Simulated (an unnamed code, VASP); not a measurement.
**Ga2O3: VASP beside the unnamed code**

Contents of INCAR:

```
PREC = Accurate
ENCUT = 600
EDIFF = 1E-6
ISMEAR = 0
SIGMA = 0.05
LREAL = False
LASPH = True
NELM = 120
ALGO = Normal
ISIF = 2
LWAVE = False
LCHARG = False
GGA = PE
NBANDS = 55
GGA_COMPAT = False
KPAR = 4
```

The input KPOINTS:

```
Automatic mesh
0
Gamma
  10 10 6
```

File POSCAR:

```
Ga2O3
1.0
    6.0717448011     -1.5032126101      0.0120670631
    6.0717448011      1.5032126101      0.0120670631
   -1.3676553773      0.0000000000      5.9930789036
Ga O
4 6
Direct
    0.0899134338      0.0899134338      0.7947233214
    0.9100865662      0.9100865662      0.2052766786
    0.6585007298      0.6585007298      0.3141978958
    0.3414992702      0.3414992702      0.6858021042
    0.1634883771      0.1634883771      0.1092060624
    0.8365116229      0.8365116229      0.8907939376
    0.1737013129      0.1737013129      0.5643594349
    0.8262986871      0.8262986871      0.4356405651
    0.4960195696      0.4960195696      0.2566813611
    0.5039804304      0.5039804304      0.7433186389
```

Input for the unnamed code:

```yaml
crystal:
  lattice:
    - [6.0717448011, -1.5032126101, 0.0120670631]
    - [6.0717448011, 1.5032126101, 0.0120670631]
    - [-1.3676553773, 0.0, 5.9930789036]
  atoms:
    - { symbol: Ga, position: [0.0899134338, 0.0899134338, 0.7947233214] }
    - { symbol: Ga, position: [0.9100865662, 0.9100865662, 0.2052766786] }
    - { symbol: Ga, position: [0.6585007298, 0.6585007298, 0.3141978958] }
    - { symbol: Ga, position: [0.3414992702, 0.3414992702, 0.6858021042] }
    - { symbol: O, position: [0.1634883771, 0.1634883771, 0.1092060624] }
    - { symbol: O, position: [0.8365116229, 0.8365116229, 0.8907939376] }
    - { symbol: O, position: [0.1737013129, 0.1737013129, 0.5643594349] }
    - { symbol: O, position: [0.8262986871, 0.8262986871, 0.4356405651] }
    - { symbol: O, position: [0.4960195696, 0.4960195696, 0.2566813611] }
    - { symbol: O, position: [0.5039804304, 0.5039804304, 0.7433186389] }
basis:
  ecutwfc: 420
kpoints:
  mp_grid: { grid: [10, 10, 6] }
hamiltonian:
  xc: pbe
scf:
  occupations: { method: gaussian, width: 0.05 }
output:
  forces: true
  stress: true
  eigenvalues: true
```

Change from the starting cell: strain -0.025 along x and y, +0.050 along z, atoms carried along.

Alike in both runs: task single point; functional PBE; k mesh 10 × 10 × 6; occupations gaussian, width 0.05 eV; no spin polarisation.

|  | VASP | unnamed code |
| --- | --- | --- |
| version | VASP 6.6.1 | unnamed code |
| potentials or method | VASP PAW PBE potentials, release 64 (Ga_d, O) | scalar-relativistic, plane waves, PAW |
| plane-wave cutoff (eV) | 600 | 420 |
| valence electrons in the cell | 88 | 88 |

|  | VASP | unnamed code | unnamed code less VASP |
| --- | --- | --- | --- |
| gap on the k mesh at the Fermi level (eV) | 1.86 | 1.88 | +0.018 |
| least direct gap on the mesh (eV) | 2.02 | 2.03 | +0.018 |
| pressure (GPa) | 1.5 | 1.2 | -0.30 |
| traceless stress, the component that is largest in VASP (GPa) | -14.50 | -14.53 | -0.030 |
| rms of the force components (eV/Å) | 0.407 | 0.408 | +0.0013 |

Atom by atom the forces differ by 0.010 eV/Å (rms over components).

Run times:

|  | VASP | unnamed code |
| --- | --- | --- |
| wall time | not given | 17 s |
| run on | 4 cores (one MPI rank each) | 2 threads |
| processor | Intel Xeon Platinum 8259CL (Skylake/Cascade Lake) | Intel Xeon Platinum 8488C (Sapphire Rapids) |
| launch command | `mpirun -np 4 vasp_std > vasp.out` | `dft run input.yaml --threads 2 --pin off --max-ram 5120MiB --backend cpu --events-out ev --progress --plain --runs-dir out` |

Each run was timed once on a shared host, so it is rough. A time includes anything else that the run computed. The unnamed code was a development build. These times show the scale of the cost.
